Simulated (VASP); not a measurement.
# SiGe (P6_3/mmc) in VASP: further runs

Aim: see how the results for SiGe move with the level of theory and the settings. Levels: PBE, LDA, HSE06. Tasks: single point.

All numbers are computed with VASP 6.6.1; they aren't measurements. Logs are shortened: lines on timing, memory, paths and dates and some standing lists are left out, and cuts for length are marked.

### 1 The cell of the first run

It takes space group P6_3/mmc (No. 194, hexagonal). Conventional cell: a = 4.181 Å, b = 4.181 Å, c = 5.521 Å, α = 90.00°, β = 90.00°, γ = 120.00°. Ge (site symmetry -6m2) has 5 Si at 2.41 to 2.76 Å within 3.2 Å. Within 3.2 Å of Si (site symmetry -6m2) lie 5 Ge at 2.41 to 2.76 Å.

### 2 Single point, PBE

File INCAR:

```
SYSTEM = SiGe
PREC     = Accurate       ! precision mode
ENCUT    = 500            ! plane-wave cutoff, eV
EDIFF    = 1E-6           ! SCF threshold, eV
ISMEAR   = -1             ! smearing method
SIGMA    = 0.02           ! smearing width, eV
LREAL    = .FALSE.        ! projectors in reciprocal space
LASPH    = .TRUE.         ! aspherical terms in the spheres
NELM     = 120            ! most SCF steps
ALGO     = Normal         ! electronic algorithm
ISIF     = 2              ! what is computed and relaxed
LWAVE    = .FALSE.        ! write WAVECAR
LCHARG   = .FALSE.        ! write CHGCAR
GGA      = PE             ! functional
NBANDS   = 26             ! bands
GGA_COMPAT= .FALSE.
```

File KPOINTS:

```
regular mesh
0
G
  6 6 4
  0 0 0
```

File POSCAR:

```
SiGe
1.0
    4.1812584869      0.0000000000      0.0000000000
   -2.0906292435      3.6210760695      0.0000000000
    0.0000000000      0.0000000000      5.5207042643
Ge Si
2 2
Direct
    0.3333333333      0.6666666667      0.2500000000
    0.6666666667      0.3333333333      0.7500000000
    0.6666666667      0.3333333333      0.2500000000
    0.3333333333      0.6666666667      0.7500000000
```

Potentials or basis: VASP PAW PBE potentials, release 64 (Ge_d, Si).

Launch:

```
> cat potpaw_PBE.64/Ge_d/POTCAR potpaw_PBE.64/Si/POTCAR > POTCAR
> mpirun -np 1 vasp_std > vasp.out
```

OUTCAR:

```text
SYSTEM = SiGe
   PREC = Accurate
   ENCUT = 500
   EDIFF = 1E-6
   ISMEAR = -1
   LREAL = .FALSE.
   LASPH = .TRUE.
   NELM = 120
   ISIF = 2
   GGA = PE

 ion  position               nearest neighbor table
   1  0.333  0.667  0.250-   3 2.41   3 2.41   3 2.41   4 2.76   4 2.76
   2  0.667  0.333  0.750-   4 2.41   4 2.41   4 2.41   3 2.76   3 2.76
   3  0.667  0.333  0.250-   1 2.41   1 2.41   1 2.41   2 2.76   2 2.76
   4  0.333  0.667  0.750-   2 2.41   2 2.41   2 2.41   1 2.76   1 2.76

  LATTYP: Found a hexagonal cell.
 ALAT       =     4.1812584869
 C/A-ratio  =     1.3203451261

  Lattice vectors:

 A1 = (   4.1812584869,   0.0000000000,   0.0000000000)
 A2 = (  -2.0906292435,   3.6210760695,   0.0000000000)
 A3 = (   0.0000000000,   0.0000000000,   5.5207042643)

Analysis of symmetry for initial positions (statically):
=====================================================================
 Subroutine PRICEL returns:
 Original cell was already a primitive cell.

 Routine SETGRP: Setting up the symmetry group for a
 hexagonal supercell.

 Subroutine GETGRP returns: Found 24 space group operations
 (whereof 12 operations were pure point group operations)
 out of a pool of 24 trial point group operations.

The static configuration has the point symmetry D_3d.
 The point group associated with its full space group is D_6h.

Analysis of symmetry for dynamics (positions and initial velocities):
=====================================================================
 Subroutine PRICEL returns:
 Original cell was already a primitive cell.

 Routine SETGRP: Setting up the symmetry group for a
 hexagonal supercell.

 Subroutine GETGRP returns: Found 24 space group operations
 (whereof 12 operations were pure point group operations)
 out of a pool of 24 trial point group operations.

The dynamic configuration has the point symmetry D_3d.
 The point group associated with its full space group is D_6h.

 Subroutine INISYM returns: Found 24 space group operations
 (whereof 12 operations are pure point group operations),
 and found     1 'primitive' translations

----------------------------------------------------------------------------------------

                                     Primitive cell

  volume of cell :      83.5871

  direct lattice vectors                    reciprocal lattice vectors
     4.181258487  0.000000000  0.000000000     0.239162444  0.138080502  0.000000000
    -2.090629244  3.621076069  0.000000000     0.000000000  0.276161003  0.000000000
     0.000000000  0.000000000  5.520704264     0.000000000  0.000000000  0.181136310

  length of vectors
     4.181258487  4.181258487  5.520704264     0.276161003  0.276161003  0.181136310

  position of ions in fractional coordinates (direct lattice)
     0.333333333  0.666666667  0.250000000
     0.666666667  0.333333333  0.750000000
     0.666666667  0.333333333  0.250000000
     0.333333333  0.666666667  0.750000000

  ion indices of the primitive-cell ions
   primitive index   ion index
                 1           1
                 2           2
                 3           3
                 4           4

----------------------------------------------------------------------------------------

 KPOINTS: regular mesh

Automatic generation of k-mesh.
 Grid dimensions read from file:
 generate k-points for:    6    6    4

 Generating k-lattice:

  Cartesian coordinates                     Fractional coordinates (reciprocal lattice)
     0.039860407  0.023013417  0.000000000     0.166666667 -0.000000000  0.000000000
     0.000000000  0.046026834  0.000000000     0.000000000  0.166666667  0.000000000
     0.000000000  0.000000000  0.045284078     0.000000000  0.000000000  0.250000000

  Length of vectors
     0.046026834  0.046026834  0.045284078

  Shift w.r.t. Gamma in fractional coordinates (k-lattice)
     0.000000000  0.000000000  0.000000000

 Subroutine IBZKPT returns following result:
 ===========================================

 Found     21 irreducible k-points:

 Following reciprocal coordinates:
            Coordinates               Weight
  0.000000  0.000000  0.000000      1.000000
  0.166667 -0.000000  0.000000      6.000000
  0.333333  0.000000  0.000000      6.000000
  0.500000 -0.000000  0.000000      3.000000
  0.166667  0.166667  0.000000      6.000000
  0.333333  0.166667  0.000000     12.000000
[... 13 lines left out ...]
  0.333333  0.166667  0.500000     12.000000
  0.333333  0.333333  0.500000      2.000000
   k-points           NKPTS =     21   k-points in BZ     NKDIM =     21   number of bands    NBANDS=     26
   number of dos      NEDOS =    301   number of ions     NIONS =      4
   total plane-waves  NPLWV =  36000
   dimension x,y,z NGX =    30 NGY =   30 NGZ =   40
   dimension x,y,z NGXF=    60 NGYF=   60 NGZF=   80
   ions per type =               2   2
   NGX,Y,Z   is equivalent  to a cutoff of  11.93, 11.93, 12.05 a.u.
   NGXF,Y,Z  is equivalent  to a cutoff of  23.86, 23.86, 24.09 a.u.
 SYSTEM =  SiGe
   PREC   = accura    normal or accurate (medium, high low for compatibility)
   ISTART =      0    job   : 0-new  1-cont  2-samecut
   ICHARG =      2    charge: 1-file 2-atom 10-const
   ISPIN  =      1    spin polarized calculation?
   LNONCOLLINEAR =      F non collinear calculations
   LSORBIT =      F    spin-orbit coupling
   LASPH  =      T    aspherical Exc in radial PAW
   ENCUT  =  500.0 eV  36.75 Ry    6.06 a.u.   7.62  7.62 10.07*2*pi/ulx,y,z
   NELM   =    120;   NELMIN=  2; NELMDL= -5     # of ELM steps
   EDIFF  = 0.1E-05   stopping-criterion for ELM
   LREAL  =      F    real-space projection
   EDIFFG = 0.1E-04   stopping-criterion for IOM
   NSW    =      0    number of steps for IOM
   IBRION =     -1    ionic relax: 0-MD 1-quasi-New 2-CG
   NFREE  =      0    steps in history (QN), initial steepest desc. (CG)
   ISIF   =      2    stress and relaxation
   ISYM   =      2    0-nonsym 1-usesym 2-fastsym
   POTIM  = 0.5000    time-step for ionic-motion
   TEBEG  =    0.0;   TEEND  =   0.0 temperature during run
   PSTRESS=    0.0 pullay stress
   NELECT =      36.0000    total number of electrons
   NUPDOWN=      -1.0000    fix difference up-down
   EMIN   =  10.00;   EMAX   =-10.00  energy-range for DOS
   EFERMI =   0.00;   METHOD = LEGACY
   ISMEAR =    -1;   SIGMA  =   0.02  broadening in eV -4-tet -1-fermi 0-gaus
   EFERMI_NEDOS =   21; number of points for ismear=-14 and -15
   IALGO  =     38    algorithm
   IMIX   =      4    mixing-type and parameters
     AMIX     =   0.40;   BMIX     =  1.00
     AMIX_MAG =   1.60;   BMIX_MAG =  1.00
  volume/ion in A,a.u.               =      20.90       141.02
  Fermi-wavevector in a.u.,A,eV,Ry     =   1.236315  2.336297 20.796176  1.528476
  Thomas-Fermi vector in A             =   2.370929
   LORBIT       =      0    0 simple, 1 ext, 2 COOP (PROOUT), +10 PAW based schemes
   GGA     = PE    functional components
   LHFCALC =     F    Hartree Fock is set to
   AEXX    =    0.0000 exact exchange contribution
   IVDW    =     0    specifies the selected vdW correction
   LEPSILON=     F    determine dielectric tensor
   LRPA    =     F    only Hartree local field effects (RPA)
 non-spin polarized calculation
  energy-cutoff  :      500.00
  volume of cell :       83.59
 maximum number of plane-waves:      2163
   NGX = 15   NGY = 15   NGZ = 21

 number of electron      36.0000015 magnetization

 Free energy of the ion-electron system (eV)
  ---------------------------------------------------
  ext. energy  EPLUGINS =         0.00000000
  ---------------------------------------------------
  free energy    TOTEN  =       -18.31473817 eV

  energy without entropy =      -18.31243727  energy(sigma->0) =      -18.31358772

 E-fermi :   5.6360     XC(G=0):  -9.8587

 val. band max:        5.6143192993   @ k =   0.1667  -0.0000   0.5000
 cond. band min:       5.7229617254   @ k =   0.3333   0.0000   0.5000
 fundamental gap:      0.1086424261
 Fermi energy:         5.6360106283

 k-point     1 :       0.0000    0.0000    0.0000
  band No.  band energies     occupation
      1     -18.9093      2.00000
      2     -18.8979      2.00000
      3     -18.8753      2.00000
      4     -18.8753      2.00000
      5     -18.8735      2.00000
      6     -18.8735      2.00000
[... 18 lines left out ...]
     25      10.9823      0.00000
     26      11.3624      0.00000

 k-point     2 :       0.1667   -0.0000    0.0000
  band No.  band energies     occupation
      1     -18.9081      2.00000
      2     -18.8979      2.00000
      3     -18.8760      2.00000
      4     -18.8751      2.00000
      5     -18.8740      2.00000
      6     -18.8729      2.00000
[... 18 lines left out ...]
     25      11.1500      0.00000
     26      11.1852      0.00000

 k-point     3 :       0.3333    0.0000    0.0000
  band No.  band energies     occupation
      1     -18.9057      2.00000
      2     -18.8981      2.00000
      3     -18.8772      2.00000
      4     -18.8748      2.00000
      5     -18.8738      2.00000
      6     -18.8726      2.00000
[... 18 lines left out ...]
     25      11.9439      0.00000
     26      13.0317      0.00000

 k-point     4 :       0.5000   -0.0000    0.0000
  band No.  band energies     occupation
      1     -18.9044      2.00000
      2     -18.8985      2.00000
      3     -18.8778      2.00000
      4     -18.8746      2.00000
      5     -18.8733      2.00000
      6     -18.8726      2.00000
[... 18 lines left out ...]
     25      12.7484      0.00000
     26      13.1596      0.00000
[... 409 lines left out ...]
      1     -18.9015      2.00000
      2     -18.9015      2.00000
      3     -18.8755      2.00000
      4     -18.8755      2.00000
      5     -18.8740      2.00000
      6     -18.8740      2.00000
[... 18 lines left out ...]
     25      11.8209      0.00000
     26      11.8209      0.00000

 k-point    20 :       0.3333    0.1667    0.5000
  band No.  band energies     occupation
      1     -18.9004      2.00000
      2     -18.9004      2.00000
      3     -18.8740      2.00000
      4     -18.8740      2.00000
      5     -18.8721      2.00000
      6     -18.8721      2.00000
[... 18 lines left out ...]
     25      12.9265      0.00000
     26      12.9265      0.00000

 k-point    21 :       0.3333    0.3333    0.5000
  band No.  band energies     occupation
      1     -18.9000      2.00000
      2     -18.9000      2.00000
      3     -18.8727      2.00000
      4     -18.8727      2.00000
      5     -18.8717      2.00000
      6     -18.8717      2.00000
[... 18 lines left out ...]
     25      10.9868      0.00000
     26      10.9868      0.00000

------------------------ aborting loop because EDIFF is reached ----------------------------------------

  FORCE on cell =-STRESS in cart. coord.  units (eV):
  Direction    XX          YY          ZZ          XY          YZ          ZX
  --------------------------------------------------------------------------------------
  -------------------------------------------------------------------------------------
  Total        1.1927269      1.1927269      0.4901940     -0.0000000      0.0000000      0.0000000
  in kB       22.8619075     22.8619075      9.3959218     -0.0000000      0.0000000      0.0000000
  external PRESSURE =      18.3732456 kB  Pullay stress =       0.0000000 kB

 VOLUME and BASIS-vectors are now :
 -----------------------------------------------------------------------------
  energy-cutoff  :      500.00
  volume of cell :       83.59
      direct lattice vectors                 reciprocal lattice vectors
     4.181258487  0.000000000  0.000000000     0.239162444  0.138080502  0.000000000
    -2.090629244  3.621076069  0.000000000     0.000000000  0.276161003  0.000000000
     0.000000000  0.000000000  5.520704264     0.000000000  0.000000000  0.181136310

 POSITION                                       TOTAL-FORCE (eV/Angst)
 -----------------------------------------------------------------------------------
     -0.00000      2.41405      1.38018         0.000000     -0.000000      0.000000
      2.09063      1.20703      4.14053        -0.000000      0.000000      0.000000
      2.09063      1.20703      1.38018         0.000000      0.000000      0.000000
     -0.00000      2.41405      4.14053        -0.000000     -0.000000      0.000000
 -----------------------------------------------------------------------------------
    total drift:                               -0.000000      0.000000     -0.000000

  FREE ENERGIE OF THE ION-ELECTRON SYSTEM (eV)
  ---------------------------------------------------
  free  energy   TOTEN  =       -18.3147381705 eV

  energy  without entropy=      -18.3124372733  energy(sigma->0) =      -18.31358772
```

Run time: 17 s. Hardware: 1 thread of Intel Xeon 6975P-C (Granite Rapids), shared host; peak memory 0.19 GiB.

Results:

- Free energy: -18.3147 eV
- Pressure: 1.8 GPa
- Band gap on the k mesh: zero (bands 18 and 19 overlap by 2.26 eV)

Levels at points of the mesh, in eV from the Fermi level:
| k point | band 16 | band 17 | band 18 | band 19 | band 20 | band 21 |
| --- | --- | --- | --- | --- | --- | --- |
| (0.00, 0.00, 0.00) | -2.74 | -0.36 | -0.36 | 1.23 | 1.37 | 1.53 |
| (0.50, 0.00, 0.00) | -4.00 | -2.41 | -1.50 | -1.24 | 2.37 | 4.62 |
| (0.00, 0.00, 0.50) | -1.80 | -1.80 | -1.80 | -1.18 | -1.18 | 2.54 |
| (0.50, 0.00, 0.50) | -3.03 | -0.30 | -0.30 | 0.38 | 0.38 | 2.29 |

### 3 Single point, LDA

File INCAR:

```
PREC     = Accurate       # precision mode
ENCUT    = 500            # plane-wave cutoff, eV
EDIFF    = 1E-6           # SCF threshold, eV
ISMEAR   = -1             # smearing method
SIGMA    = 0.02           # smearing width, eV
LREAL    = F              # projectors in reciprocal space
LASPH    = T              # aspherical terms in the spheres
NELM     = 120            # most SCF steps
ALGO     = Normal         # electronic algorithm
ISIF     = 2              # what is computed and relaxed
LWAVE    = F              # write WAVECAR
LCHARG   = T              # write CHGCAR
GGA      = CA             # functional
LELF     = T              # ELF
LVHAR    = T            
NBANDS   = 26             # bands
GGA_COMPAT= F
```

File KPOINTS:

```
regular mesh
0
Gamma
  6 6 4
```

POSCAR is that of step 2.

Potentials or basis: VASP PAW LDA potentials, release 64 (Ge_d, Si).

Launch:

```
> cat potpaw_LDA.64/Ge_d/POTCAR potpaw_LDA.64/Si/POTCAR > POTCAR
> mpirun -np 1 vasp_std > vasp.out
```

Run time: 15 s. Hardware: 1 thread of Intel Xeon 6975P-C (Granite Rapids), shared host; peak memory 0.17 GiB.

It converged, with:

```
Free energy            : -20.8454 eV
Pressure               : -2.2 GPa
Band gap on the k mesh : zero (bands 18 and 19 overlap by 2.29 eV)
```

Stress tensor (GPa, compression positive):
```
-1.92  0.00  0.00
 0.00 -1.92  0.00
 0.00  0.00 -2.82
```

Levels at points of the mesh, in eV from the Fermi level:
```tsv
k point	band 16	band 17	band 18	band 19	band 20	band 21
(0.00, 0.00, 0.00)	-2.68	-0.33	-0.33	1.23	1.25	1.54
(0.50, 0.00, 0.00)	-3.95	-2.38	-1.46	-1.28	2.33	4.68
(0.00, 0.00, 0.50)	-1.75	-1.75	-1.75	-1.15	-1.15	2.56
(0.50, 0.00, 0.50)	-2.98	-0.33	-0.33	0.41	0.41	2.27
```

### 4 Single point, PBE

File INCAR:

```
SYSTEM = SiGe
PREC = Accurate
ENCUT = 500
EDIFF = 1E-6
ISMEAR = 1
SIGMA = 0.05
LREAL = .False.
LASPH = .True.
NELM = 120
ALGO = Normal
ISIF = 2
LWAVE = .False.
LCHARG = .False.
GGA = PE
NBANDS = 26
GGA_COMPAT = .False.
```

File KPOINTS:

```
Automatic mesh
0
Gamma
  6 6 4
  0 0 0
```

POSCAR is that of step 3.

Potentials or basis: VASP PAW PBE potentials, release 64 (Ge_d, Si).

Launch:

```
> cat potpaw_PBE.64/Ge_d/POTCAR potpaw_PBE.64/Si/POTCAR > POTCAR
> mpirun -np 1 vasp_std > vasp.out
```

Wall time 16 s (1 thread of Intel Xeon 6975P-C (Granite Rapids), shared host); peak memory 0.19 GiB.

Results (log left out):

```
Free energy            : -18.3136 eV
Pressure               : 1.8 GPa
Band gap on the k mesh : zero (bands 18 and 19 overlap by 2.26 eV)
```

Stress tensor (GPa, compression positive):
```
2.28 0.00 0.00
0.00 2.28 0.00
0.00 0.00 0.92
```

Levels at points of the mesh, in eV from the Fermi level:
| k point | band 15 | band 16 | band 17 | band 18 | band 19 | band 20 | band 21 | band 22 |
| --- | --- | --- | --- | --- | --- | --- | --- | --- |
| (0.00, 0.00, 0.00) | -2.73 | -2.73 | -0.36 | -0.36 | 1.24 | 1.38 | 1.54 | 1.54 |
| (0.50, 0.00, 0.00) | -4.10 | -3.99 | -2.40 | -1.49 | -1.24 | 2.38 | 4.63 | 5.14 |
| (0.00, 0.00, 0.50) | -1.80 | -1.80 | -1.80 | -1.80 | -1.17 | -1.17 | 2.55 | 2.55 |
| (0.50, 0.00, 0.50) | -3.02 | -3.02 | -0.30 | -0.30 | 0.39 | 0.39 | 2.29 | 2.29 |

[end of part 1 of 2]
